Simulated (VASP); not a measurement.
# CdTe in VASP: further runs

CdTe is run at these levels: PBE+D3(BJ); tasks: single point.

Everything below comes from runs of VASP 6.6.1. Logs are shortened: lines on timing, memory, paths and dates and some standing lists are left out, and cuts for length are marked.

## 1. The cell of the first run

The cell holds a slab with vacuum, 4 atoms: a = 4.680 Å, b = 4.680 Å, c = 18.560 Å, α = 90.00°, β = 90.00°, γ = 120.00°.

## 2. Single point, PBE+D3(BJ) (layers slid over each other)

The input, INCAR:

```
  PREC = Accurate
  ENCUT = 400
  EDIFF = 1E-6
  ISMEAR = 0
  SIGMA = 0.05
  LREAL = F
  LASPH = T
  NELM = 120
  ALGO = Normal
  ISIF = 2
  LWAVE = F
  LCHARG = F
  LDIPOL = T
  IDIPOL = 3
  DIPOL = 0.5 0.5 0.379
  GGA = PE
  IVDW = 12
  NBANDS = 26
  GGA_COMPAT = F
  NELMDL = -8
```

The input, KPOINTS:

```
Automatic mesh
0
Gamma
  6 6 1
```

The input, POSCAR:

```
CdTe
1.0
    4.6795456518      0.0000000000      0.0000000000
   -2.3397728259      4.0526054126      0.0000000000
    0.0000000000      0.0000000000     18.5599104577
Cd Te
2 2
Direct
    0.3333333333      0.6666666667      0.2710118263
    0.2222222222      1.4444444444      0.5150838674
    0.6666666667      0.3333333333      0.2424580663
    0.5555555556      1.1111111111      0.4865301074
```

Potentials or basis: VASP PAW PBE potentials, release 64 (Cd, Te).

Run with:

```
cat potpaw_PBE.64/Cd/POTCAR potpaw_PBE.64/Te/POTCAR > POTCAR
mpirun -np 1 vasp_std > vasp.out
```

OUTCAR:

```text
PREC = Accurate
   ENCUT = 400
   EDIFF = 1E-6
   ISMEAR = 0
   LREAL = F
   LASPH = T
   NELM = 120
   ISIF = 2
   GGA = PE
   IVDW = 12
   NELMDL = -8
 IVDW          = 12

 ion  position               nearest neighbor table
   1  0.333  0.667  0.271-   3 2.75   3 2.75   3 2.75
   2  0.222  0.444  0.515-   4 2.75   4 2.75   4 2.75
   3  0.667  0.333  0.242-   1 2.75   1 2.75   1 2.75
   4  0.556  0.111  0.487-   2 2.75   2 2.75   2 2.75

  LATTYP: Found a hexagonal cell.
 ALAT       =     4.6795456518
 C/A-ratio  =     3.9661778811

  Lattice vectors:

 A1 = (   4.6795456518,   0.0000000000,   0.0000000000)
 A2 = (  -2.3397728259,   4.0526054126,   0.0000000000)
 A3 = (   0.0000000000,   0.0000000000,  18.5599104577)

Analysis of symmetry for initial positions (statically):
=====================================================================
 Subroutine PRICEL returns:
 Original cell was already a primitive cell.

 Routine SETGRP: Setting up the symmetry group for a
 hexagonal supercell.

 Subroutine GETGRP returns: Found  2 space group operations
 (whereof  2 operations were pure point group operations)
 out of a pool of 24 trial point group operations.

The static configuration has the point symmetry C_1h.

Analysis of symmetry for dynamics (positions and initial velocities):
=====================================================================
 Subroutine PRICEL returns:
 Original cell was already a primitive cell.

 Routine SETGRP: Setting up the symmetry group for a
 hexagonal supercell.

 Subroutine GETGRP returns: Found  2 space group operations
 (whereof  2 operations were pure point group operations)
 out of a pool of 24 trial point group operations.

The dynamic configuration has the point symmetry C_1h.

 Subroutine INISYM returns: Found  2 space group operations
 (whereof  2 operations are pure point group operations),
 and found     1 'primitive' translations

----------------------------------------------------------------------------------------

                                     Primitive cell

  volume of cell :     351.9767

  direct lattice vectors                    reciprocal lattice vectors
     4.679545652  0.000000000  0.000000000     0.213695960  0.123377420  0.000000000
    -2.339772826  4.052605413  0.000000000     0.000000000  0.246754840  0.000000000
[... 81 lines left out ...]
   IBRION =     -1    ionic relax: 0-MD 1-quasi-New 2-CG
   NFREE  =      0    steps in history (QN), initial steepest desc. (CG)
   ISIF   =      2    stress and relaxation
   ISYM   =      2    0-nonsym 1-usesym 2-fastsym
   POTIM  = 0.5000    time-step for ionic-motion
   TEBEG  =    0.0;   TEEND  =   0.0 temperature during run
   PSTRESS=    0.0 pullay stress
   NELECT =      36.0000    total number of electrons
   NUPDOWN=      -1.0000    fix difference up-down
   EMIN   =  10.00;   EMAX   =-10.00  energy-range for DOS
   EFERMI =   0.00;   METHOD = LEGACY
   ISMEAR =     0;   SIGMA  =   0.05  broadening in eV -4-tet -1-fermi 0-gaus
   EFERMI_NEDOS =   21; number of points for ismear=-14 and -15
   IALGO  =     38    algorithm
   IMIX   =      4    mixing-type and parameters
     AMIX     =   0.40;   BMIX     =  1.00
     AMIX_MAG =   1.60;   BMIX_MAG =  1.00
  volume/ion in A,a.u.               =      87.99       593.81
  Fermi-wavevector in a.u.,A,eV,Ry     =   0.765604  1.446782  7.975054  0.586150
  Thomas-Fermi vector in A             =   1.865761
   LORBIT       =      0    0 simple, 1 ext, 2 COOP (PROOUT), +10 PAW based schemes
   GGA     = PE    functional components
   LHFCALC =     F    Hartree Fock is set to
   AEXX    =    0.0000 exact exchange contribution
   IVDW    =    12    specifies the selected vdW correction
   LEPSILON=     F    determine dielectric tensor
   LRPA    =     F    only Hartree local field effects (RPA)
 non-spin polarized calculation
 Gauss-broadening in eV      SIGMA  =   0.05
  energy-cutoff  :      400.00
  volume of cell :      351.98
 maximum number of plane-waves:      6421
 NGX is ok and might be reduce to    32
   NGX = 15   NGY = 15   NGZ = 61

 number of electron      36.0000004 magnetization

 dipolmoment           0.000000      0.000000     -0.155467 electrons x Angstroem

 Free energy of the ion-electron system (eV)
  ---------------------------------------------------
  ext. energy  EPLUGINS =         0.00000000
  ---------------------------------------------------
  free energy    TOTEN  =        -8.60519723 eV

  energy without entropy =       -8.60519723  energy(sigma->0) =       -8.60519723

 E-fermi :  -1.9575     XC(G=0):  -4.1045

 val. band max:       -2.1925348274   @ k =   0.0000   0.0000   0.0000
 cond. band min:      -1.6361657910   @ k =   0.0000   0.0000   0.0000
 fundamental gap:      0.5563690365
 Fermi energy:        -1.9574982156

 k-point     1 :       0.0000    0.0000    0.0000
  band No.  band energies     occupation
      1     -13.3077      2.00000
      2     -12.5549      2.00000
      3     -10.9557      2.00000
      4     -10.9544      2.00000
      5     -10.6933      2.00000
      6     -10.6912      2.00000
[... 366 lines left out ...]
     25       3.7431      0.00000
     26       4.5407      0.00000

------------------------ aborting loop because EDIFF is reached ----------------------------------------

 vacuum level on the upper side and lower side of the slab       (xc-potential included)        -0.912         0.513

 Edisp (eV)   -0.80653

 E8    (eV) :    -0.3716

  FORCE on cell =-STRESS in cart. coord.  units (eV):
  Direction    XX          YY          ZZ          XY          YZ          ZX
  --------------------------------------------------------------------------------------
  -------------------------------------------------------------------------------------
  Total      -0.27779    -0.28748    -0.55309     0.00000    -0.24368     0.00000
  in kB      -1.26450    -1.30860    -2.51765     0.00000    -1.10920     0.00000
  external pressure =       -1.70 kB  Pullay stress =        0.00 kB

 VOLUME and BASIS-vectors are now :
 -----------------------------------------------------------------------------
  energy-cutoff  :      400.00
  volume of cell :      351.98
      direct lattice vectors                 reciprocal lattice vectors
     4.679545652  0.000000000  0.000000000     0.213695960  0.123377420  0.000000000
    -2.339772826  4.052605413  0.000000000     0.000000000  0.246754840  0.000000000
     0.000000000  0.000000000 18.559910458     0.000000000  0.000000000  0.053879570

 POSITION                                       TOTAL-FORCE (eV/Angst)
 -----------------------------------------------------------------------------------
     -0.00000      2.70174      5.02996         0.000000      0.011173      0.095987
      0.00000      1.80116      9.55991         0.000000      0.009998      0.002605
      2.33977      1.35087      4.50000         0.000000      0.045017     -0.022469
      2.33977      0.45029      9.02996        -0.000000     -0.066188     -0.076124
 -----------------------------------------------------------------------------------
    total drift:                                0.000001      0.000665      0.000526

  FREE ENERGIE OF THE ION-ELECTRON SYSTEM (eV)
  ---------------------------------------------------
  free  energy   TOTEN  =        -9.4117229602 eV

  energy  without entropy=       -9.4117229602  energy(sigma->0) =       -9.41172296

 vacuum level on the upper side and lower side of the slab         1.938         3.414
```

OSZICAR:

```text
N       E                     dE             d eps       ncg     rms          rms(c)
DAV:   1     0.221067160020E+03    0.22107E+03   -0.11606E+04   676   0.855E+02
DAV:   2     0.615256000310E+01   -0.21491E+03   -0.20676E+03   798   0.224E+02
DAV:   3    -0.906711938189E+01   -0.15220E+02   -0.15153E+02   784   0.662E+01
[... 17 lines left out ...]
DAV:  21    -0.860518666089E+01   -0.11569E-04   -0.87012E-07   664   0.515E-03    0.467E-03
DAV:  22    -0.860519326550E+01   -0.66046E-05   -0.61446E-07   642   0.239E-03    0.167E-03
DAV:  23    -0.860519506721E+01   -0.18017E-05   -0.14085E-07   600   0.147E-03    0.245E-03
DAV:  24    -0.860519637610E+01   -0.13089E-05   -0.41522E-08   580   0.975E-04    0.144E-03
DAV:  25    -0.860519723210E+01   -0.85600E-06   -0.18366E-08   556   0.453E-04
   1 F= -.94117230E+01 E0= -.94117230E+01  d E =-.338781E-12
```

Run time: 2.2 min. Hardware: 1 thread of Intel Xeon 8481C, shared host; peak memory 0.39 GiB.

What came out:

```
Free energy                : -9.4117 eV
Largest force              : 0.101 eV/Å
Band gap on the k mesh     : 0.56 eV
Dispersion energy per atom : -0.202 eV
```

Forces on the atoms (eV/Å):
```
Cd   0.000  0.011  0.096
Cd   0.000  0.010  0.003
Te   0.000  0.045 -0.022
Te   0.000 -0.066 -0.076
```

Caveat: the cell differs from its parent crystal (layers slid over each other); semilocal functionals underestimate gaps, and a narrow one can read as zero; spin-orbit coupling is left out, which moves the levels of the heavy elements.

## 3. Single point, PBE+D3(BJ) (layers slid over each other)

The input, INCAR:

```
  ALGO = Normal
  DIPOL = 0.5 0.5 0.379
  EDIFF = 1E-6
  ENCUT = 400
  GGA = PE
  GGA_COMPAT = False
  IDIPOL = 3
  ISIF = 2
  ISMEAR = 0
  IVDW = 12
  LASPH = True
  LCHARG = True
  LDIPOL = True
  LELF = True
  LREAL = False
  LVACPOTAV = True
  LVHAR = True
  LWAVE = False
  NBANDS = 26
  NELM = 120
  NELMDL = -8
  PREC = Accurate
  SIGMA = 0.05
```

The input, KPOINTS:

```
k-points
0
Gamma
  6 6 1
```

The input, POSCAR:

```
CdTe
1.0
    4.6795456518      0.0000000000      0.0000000000
   -2.3397728259      4.0526054126      0.0000000000
    0.0000000000      0.0000000000     18.5599104577
Cd Te
2 2
Direct
    0.3333333333      0.6666666667      0.2710118263
    0.2222222222      1.1111111111      0.5150838674
    0.6666666667      0.3333333333      0.2424580663
    0.5555555556      0.7777777778      0.4865301074
```

Potentials or basis: VASP PAW PBE potentials, release 64 (Cd, Te).

Run with:

```
cat potpaw_PBE.64/Cd/POTCAR potpaw_PBE.64/Te/POTCAR > POTCAR
mpirun -np 1 vasp_std > vasp.out
```

Run time: 3.7 min. Hardware: 1 thread of Intel Xeon (Emerald Rapids), shared host; peak memory 0.38 GiB.

It converged, with:

```
Free energy                : -9.4716 eV
Largest force              : 0.169 eV/Å
Band gap on the k mesh     : 0.40 eV
Dispersion energy per atom : -0.201 eV
```

Forces on the atoms (eV/Å):
```
Cd   0.015  0.009  0.168
Cd   0.017  0.010 -0.051
Te   0.010  0.006  0.021
Te  -0.042 -0.024 -0.138
```

Levels at points of the mesh, in eV from the valence-band top:
| k point | band 15 | band 16 | band 17 | band 18 | band 19 | band 20 | band 21 | band 22 |
| --- | --- | --- | --- | --- | --- | --- | --- | --- |
| (0.00, 0.00, 0.00) | -0.95 | -0.95 | 0.00 | 0.00 | 0.40 | 1.30 | 3.14 | 4.42 |
| (0.50, 0.00, 0.00) | -2.03 | -1.41 | -1.08 | -0.29 | 1.62 | 2.48 | 2.66 | 3.70 |
| (0.00, 0.50, 0.00) | -2.04 | -1.36 | -1.08 | -0.37 | 1.59 | 2.54 | 2.71 | 3.69 |

Caveat: the cell differs from its parent crystal (layers slid over each other); semilocal functionals underestimate gaps, and a narrow one can read as zero; spin-orbit coupling is left out, which moves the levels of the heavy elements.
